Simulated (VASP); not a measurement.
# Si5P3 (P6mm) in VASP: single point with PBE

Aim: the single point of Si5P3 with PBE.

Program: VASP 6.6.1. These are calculated values, not measurements. Logs are shortened: lines on timing, memory, paths and dates and some standing lists are left out, and cuts for length are marked.

**1. The cell of the first run**

The structure is hexagonal, space group P6mm (No. 183). The conventional cell has a = 4.344 Å, b = 4.344 Å, c = 7.497 Å, α = 90.00°, β = 90.00°, γ = 120.00°. Within 3.6 Å of Si (site symmetry 3m) lie 7 P at 2.48 to 3.53 Å and 10 Si at 2.51 to 3.57 Å. Within 3.3 Å of Si (site symmetry 3m) lie 4 P at 2.48 to 2.53 Å and 4 Si at 2.51 to 2.54 Å. Within 3.7 Å of Si (site symmetry 6mm) lie 7 P at 2.79 to 3.50 Å and 6 Si at 2.81 Å. P (site symmetry 6mm) has 13 Si at 2.53 to 3.50 Å within 3.5 Å. P (site symmetry 3m) has 5 Si at 2.48 to 2.79 Å and 3 P at 2.51 Å within 3.3 Å.

The cell was generated, and may not be a known phase.

**2. Single point, PBE**

The input, INCAR:

```
SYSTEM = Si5P3
PREC     = Accurate       ! precision mode
ENCUT    = 500            ! plane-wave cutoff, eV
EDIFF    = 1E-6           ! SCF threshold, eV
ISMEAR   = 0              ! smearing method
SIGMA    = 0.2            ! smearing width, eV
LREAL    = .False.        ! projectors in reciprocal space
LASPH    = .True.         ! aspherical terms in the spheres
NELM     = 120            ! most SCF steps
ALGO     = Normal         ! electronic algorithm
ISIF     = 2              ! what is computed and relaxed
LWAVE    = .False.        ! write WAVECAR
LCHARG   = .True.         ! write CHGCAR
GGA      = PE             ! functional
LELF     = .True.         ! ELF
LVHAR    = .True.       
NBANDS   = 28             ! bands
GGA_COMPAT= .False.
```

The input, KPOINTS:

```
regular mesh
0
Gamma
  4 4 2
  0 0 0
```

The input, POSCAR:

```
Si5P3
1.0
    4.3444850049      0.0000000029      0.0000000000
   -2.1722425050      3.7624343791      0.0000000000
    0.0000000000      0.0000000000      7.4970808471
Si P
5 3
Direct
    0.3333333333      0.6666666667      0.0242843065
    0.6666666667      0.3333333333      0.0242843065
    0.3333333333      0.6666666667      0.6859862998
    0.6666666667      0.3333333333      0.6859862998
    0.0000000000      0.0000000000      0.1922211627
    0.0000000000      0.0000000000      0.7253920363
    0.3333333333      0.6666666667      0.3552303742
    0.6666666667      0.3333333333      0.3552303742
```

Potentials or basis: VASP PAW PBE potentials, release 64 (Si, P).

Run with:

```
cat potpaw_PBE.64/Si/POTCAR potpaw_PBE.64/P/POTCAR > POTCAR
mpirun -np 1 vasp_std > vasp.out
```

OUTCAR:

```text
SYSTEM = Si5P3
   PREC = Accurate
   ENCUT = 500
   EDIFF = 1E-6
   ISMEAR = 0
   LREAL = .False.
   LASPH = .True.
   NELM = 120
   ISIF = 2
   GGA = PE

 ion  position               nearest neighbor table
   1  0.333  0.667  0.024-   7 2.48   2 2.51   2 2.51   2 2.51   3 2.54   5 2.81   5 2.81   5 2.81

   2  0.667  0.333  0.024-   8 2.48   1 2.51   1 2.51   1 2.51   4 2.54   5 2.81   5 2.81   5 2.81

   3  0.333  0.667  0.686-   7 2.48   4 2.51   4 2.51   4 2.51   6 2.53   6 2.53   6 2.53   1 2.54

   4  0.667  0.333  0.686-   8 2.48   3 2.51   3 2.51   3 2.51   6 2.53   6 2.53   6 2.53   2 2.54

   5  0.000  0.000  0.192-   7 2.79   8 2.79   7 2.79   8 2.79   8 2.79   7 2.79   1 2.81   2 2.81
                             1 2.81   2 2.81   1 2.81   2 2.81
   6  0.000  0.000  0.725-   3 2.53   4 2.53   3 2.53   4 2.53   4 2.53   3 2.53
   7  0.333  0.667  0.355-   3 2.48   1 2.48   8 2.51   8 2.51   8 2.51   5 2.79   5 2.79   5 2.79

   8  0.667  0.333  0.355-   4 2.48   2 2.48   7 2.51   7 2.51   7 2.51   5 2.79   5 2.79   5 2.79

  LATTYP: Found a hexagonal cell.
 ALAT       =     4.3444850049
 C/A-ratio  =     1.7256546722

  Lattice vectors:

 A1 = (   4.3444850049,   0.0000000029,   0.0000000000)
 A2 = (  -2.1722425050,   3.7624343791,   0.0000000000)
 A3 = (   0.0000000000,   0.0000000000,   7.4970808471)

Analysis of symmetry for initial positions (statically):
=====================================================================
 Subroutine PRICEL returns:
 Original cell was already a primitive cell.

 Routine SETGRP: Setting up the symmetry group for a
 hexagonal supercell.

 Subroutine GETGRP returns: Found 12 space group operations
 (whereof 12 operations were pure point group operations)
 out of a pool of 24 trial point group operations.

The static configuration has the point symmetry C_6v.

Analysis of symmetry for dynamics (positions and initial velocities):
=====================================================================
 Subroutine PRICEL returns:
 Original cell was already a primitive cell.

 Routine SETGRP: Setting up the symmetry group for a
 hexagonal supercell.

 Subroutine GETGRP returns: Found 12 space group operations
 (whereof 12 operations were pure point group operations)
 out of a pool of 24 trial point group operations.

The dynamic configuration has the point symmetry C_6v.

 Subroutine INISYM returns: Found 12 space group operations
 (whereof 12 operations are pure point group operations),
 and found     1 'primitive' translations

----------------------------------------------------------------------------------------

                                     Primitive cell

  volume of cell :     122.5461

  direct lattice vectors                    reciprocal lattice vectors
     4.344485005  0.000000003  0.000000000     0.230176879  0.132892683  0.000000000
    -2.172242505  3.762434379  0.000000000    -0.000000000  0.265785366  0.000000000
     0.000000000  0.000000000  7.497080847     0.000000000  0.000000000  0.133385250

  length of vectors
     4.344485005  4.344485005  7.497080847     0.265785366  0.265785366  0.133385250

  position of ions in fractional coordinates (direct lattice)
     0.333333333  0.666666667  0.024284307
     0.666666667  0.333333333  0.024284307
     0.333333333  0.666666667  0.685986300
     0.666666667  0.333333333  0.685986300
     0.000000000  0.000000000  0.192221163
     0.000000000  0.000000000  0.725392036
     0.333333333  0.666666667  0.355230374
     0.666666667  0.333333333  0.355230374

  ion indices of the primitive-cell ions
   primitive index   ion index
                 1           1
                 2           2
                 3           3
                 4           4
                 5           5
                 6           6
                 7           7
                 8           8

----------------------------------------------------------------------------------------

 KPOINTS: regular mesh

Automatic generation of k-mesh.
 Grid dimensions read from file:
 generate k-points for:    4    4    2

 Generating k-lattice:

  Cartesian coordinates                     Fractional coordinates (reciprocal lattice)
     0.057544220  0.033223171  0.000000000     0.250000000  0.000000000  0.000000000
    -0.000000000  0.066446342  0.000000000     0.000000000  0.250000000  0.000000000
     0.000000000  0.000000000  0.066692625     0.000000000  0.000000000  0.500000000

  Length of vectors
     0.066446342  0.066446342  0.066692625

  Shift w.r.t. Gamma in fractional coordinates (k-lattice)
     0.000000000  0.000000000  0.000000000

 Subroutine IBZKPT returns following result:
 ===========================================

 Found      8 irreducible k-points:

 Following reciprocal coordinates:
            Coordinates               Weight
  0.000000  0.000000  0.000000      1.000000
  0.250000 -0.000000  0.000000      6.000000
  0.500000 -0.000000  0.000000      3.000000
  0.250000  0.250000  0.000000      6.000000
  0.000000  0.000000  0.500000      1.000000
  0.250000 -0.000000  0.500000      6.000000
  0.500000 -0.000000  0.500000      3.000000
  0.250000  0.250000  0.500000      6.000000
   k-points           NKPTS =      8   k-points in BZ     NKDIM =      8   number of bands    NBANDS=     28
   number of dos      NEDOS =    301   number of ions     NIONS =      8
   total plane-waves  NPLWV =  57344
   dimension x,y,z NGX =    32 NGY =   32 NGZ =   56
   dimension x,y,z NGXF=    64 NGYF=   64 NGZF=  112
   ions per type =               5   3
   NGX,Y,Z   is equivalent  to a cutoff of  12.25, 12.25, 12.42 a.u.
   NGXF,Y,Z  is equivalent  to a cutoff of  24.49, 24.49, 24.84 a.u.
 SYSTEM =  Si5P3
   PREC   = accura    normal or accurate (medium, high low for compatibility)
   ISTART =      0    job   : 0-new  1-cont  2-samecut
   ICHARG =      2    charge: 1-file 2-atom 10-const
   ISPIN  =      1    spin polarized calculation?
   LNONCOLLINEAR =      F non collinear calculations
   LSORBIT =      F    spin-orbit coupling
   LASPH  =      T    aspherical Exc in radial PAW
   ENCUT  =  500.0 eV  36.75 Ry    6.06 a.u.   7.92  7.92 13.67*2*pi/ulx,y,z
   NELM   =    120;   NELMIN=  2; NELMDL= -5     # of ELM steps
   EDIFF  = 0.1E-05   stopping-criterion for ELM
   LREAL  =      F    real-space projection
   EDIFFG = 0.1E-04   stopping-criterion for IOM
   NSW    =      0    number of steps for IOM
   IBRION =     -1    ionic relax: 0-MD 1-quasi-New 2-CG
   NFREE  =      0    steps in history (QN), initial steepest desc. (CG)
   ISIF   =      2    stress and relaxation
   ISYM   =      2    0-nonsym 1-usesym 2-fastsym
   POTIM  = 0.5000    time-step for ionic-motion
   TEBEG  =    0.0;   TEEND  =   0.0 temperature during run
   PSTRESS=    0.0 pullay stress
   NELECT =      35.0000    total number of electrons
   NUPDOWN=      -1.0000    fix difference up-down
   EMIN   =  10.00;   EMAX   =-10.00  energy-range for DOS
   EFERMI =   0.00;   METHOD = LEGACY
   ISMEAR =     0;   SIGMA  =   0.20  broadening in eV -4-tet -1-fermi 0-gaus
   EFERMI_NEDOS =   21; number of points for ismear=-14 and -15
   IALGO  =     38    algorithm
   IMIX   =      4    mixing-type and parameters
     AMIX     =   0.40;   BMIX     =  1.00
     AMIX_MAG =   1.60;   BMIX_MAG =  1.00
  volume/ion in A,a.u.               =      15.32       103.37
  Fermi-wavevector in a.u.,A,eV,Ry     =   1.078113  2.037339 15.814434  1.162328
  Thomas-Fermi vector in A             =   2.214043
   LORBIT       =      0    0 simple, 1 ext, 2 COOP (PROOUT), +10 PAW based schemes
   GGA     = PE    functional components
   LHFCALC =     F    Hartree Fock is set to
   AEXX    =    0.0000 exact exchange contribution
   IVDW    =     0    specifies the selected vdW correction
   LEPSILON=     F    determine dielectric tensor
   LRPA    =     F    only Hartree local field effects (RPA)
 non-spin polarized calculation
 Gauss-broadening in eV      SIGMA  =   0.20
  energy-cutoff  :      500.00
  volume of cell :      122.55
 maximum number of plane-waves:      3124
 NGX is ok and might be reduce to    32

 number of electron      34.9999999 magnetization

 Free energy of the ion-electron system (eV)
  ---------------------------------------------------
  ext. energy  EPLUGINS =         0.00000000
  ---------------------------------------------------
  free energy    TOTEN  =       -40.55702004 eV

  energy without entropy =      -40.50254515  energy(sigma->0) =      -40.52978260

 E-fermi :   8.9375     XC(G=0): -10.9313

 val. band max:        8.9226224861   @ k =   0.2500  -0.0000   0.0000
 cond. band min:       9.1895305794   @ k =   0.0000   0.0000   0.0000
 fundamental gap:      0.2669080933
 Fermi energy:         8.9374570272

 k-point     1 :       0.0000    0.0000    0.0000
  band No.  band energies     occupation
      1      -6.0362      2.00000
      2      -4.2751      2.00000
      3      -2.3294      2.00000
      4       1.5055      2.00000
      5       2.8648      2.00000
      6       3.8967      2.00000
[... 20 lines left out ...]
     27      15.0465      0.00000
     28      15.0465      0.00000

 k-point     2 :       0.2500   -0.0000    0.0000
  band No.  band energies     occupation
      1      -5.4499      2.00000
      2      -3.6935      2.00000
      3      -1.7698      2.00000
      4      -0.7309      2.00000
      5       0.9131      2.00000
      6       2.4020      2.00000
[... 20 lines left out ...]
     27      13.7909      0.00000
     28      14.0755      0.00000

 k-point     3 :       0.5000   -0.0000    0.0000
  band No.  band energies     occupation
      1      -4.1098      2.00000
      2      -3.2532      2.00000
      3      -2.0977      2.00000
      4      -1.4082      2.00000
      5      -0.3870      2.00000
      6       0.3521      2.00000
[... 120 lines left out ...]
      3      -2.6145      2.00000
      4      -2.2167      2.00000
      5       0.6565      2.00000
      6       1.2793      2.00000
[... 20 lines left out ...]
     27      13.5966      0.00000
     28      14.1554      0.00000

 k-point     8 :       0.2500    0.2500    0.5000
  band No.  band energies     occupation
      1      -4.1583      2.00000
      2      -3.1392      2.00000
      3      -2.2282      2.00000
      4      -1.1088      2.00000
      5      -0.3548      2.00000
      6      -0.0300      2.00000
[... 20 lines left out ...]
     27      14.0266      0.00000
     28      14.1781      0.00000

------------------------ aborting loop because EDIFF is reached ----------------------------------------

  FORCE on cell =-STRESS in cart. coord.  units (eV):
  Direction    XX          YY          ZZ          XY          YZ          ZX
  --------------------------------------------------------------------------------------
  -------------------------------------------------------------------------------------
  Total       -0.1893320     -0.1893320     -0.0936160      0.0000000      0.0000000      0.0000000
  in kB       -2.4753414     -2.4753414     -1.2239430      0.0000000      0.0000000      0.0000000
  external PRESSURE =      -2.0582086 kB  Pullay stress =       0.0000000 kB

 VOLUME and BASIS-vectors are now :
 -----------------------------------------------------------------------------
  energy-cutoff  :      500.00
  volume of cell :      122.55
      direct lattice vectors                 reciprocal lattice vectors
     4.344485005  0.000000003  0.000000000     0.230176879  0.132892683  0.000000000
    -2.172242505  3.762434379  0.000000000    -0.000000000  0.265785366  0.000000000
     0.000000000  0.000000000  7.497080847     0.000000000  0.000000000  0.133385250

 POSITION                                       TOTAL-FORCE (eV/Angst)
 -----------------------------------------------------------------------------------
     -0.00000      2.50829      0.18206        -0.000000      0.000000      0.002763
      2.17224      1.25414      0.18206         0.000000      0.000000      0.002763
     -0.00000      2.50829      5.14289        -0.000000      0.000000      0.014666
      2.17224      1.25414      5.14289         0.000000     -0.000000      0.014666
      0.00000      0.00000      1.44110         0.000000      0.000000     -0.014341
      0.00000      0.00000      5.43832         0.000000      0.000000     -0.007598
     -0.00000      2.50829      2.66319         0.000000      0.000000     -0.006459
      2.17224      1.25414      2.66319        -0.000000     -0.000000     -0.006459
 -----------------------------------------------------------------------------------
    total drift:                               -0.000000     -0.000000     -0.000431

  FREE ENERGIE OF THE ION-ELECTRON SYSTEM (eV)
  ---------------------------------------------------
  free  energy   TOTEN  =       -40.5570200421 eV

  energy  without entropy=      -40.5025451486  energy(sigma->0) =      -40.52978260
```

It took 18 s on 1 thread of Intel Xeon 8481C, shared host; peak memory 0.23 GiB.

Results:

```yaml
Free_energy: -40.5570 eV
Pressure: -0.2 GPa
Largest_force: 0.015 eV/Å
Band_gap_on_the_k_mesh: zero (an odd number of electrons rules out a gap without spin polarisation)
```

Forces in eV/Å, atoms in the order of the input:
```
Si   0.000  0.000  0.003
Si   0.000  0.000  0.003
Si   0.000  0.000  0.015
Si   0.000  0.000  0.015
Si   0.000  0.000 -0.014
P    0.000  0.000 -0.008
P    0.000  0.000 -0.006
P    0.000  0.000 -0.006
```

Levels at points of the mesh, in eV from the Fermi level:
| k point | band 15 | band 16 | band 17 | band 18 | band 19 | band 20 | band 21 | band 22 |
| --- | --- | --- | --- | --- | --- | --- | --- | --- |
| (0.00, 0.00, 0.00) | -2.89 | -2.87 | -2.87 | -2.73 | -1.96 | -1.96 | 0.25 | 0.66 |
| (0.50, 0.00, 0.00) | -1.73 | -1.06 | 1.42 | 1.68 | 1.98 | 2.04 | 2.54 | 3.20 |
| (0.00, 0.00, 0.50) | -3.18 | -3.16 | -1.30 | -1.00 | -1.00 | -0.33 | 0.65 | 1.29 |
| (0.50, 0.00, 0.50) | -1.07 | 1.09 | 1.10 | 1.42 | 1.76 | 2.67 | 2.81 | 2.96 |

Caveat: the k points lie up to 0.42 Å⁻¹ apart, too coarse for converged energies and pressures of a metal; an odd number of electrons without spin polarisation forces a metal; a magnetic or distorted state may lie lower.

The gap in the log of VASP goes by the Fermi energy; the results here count the filled bands.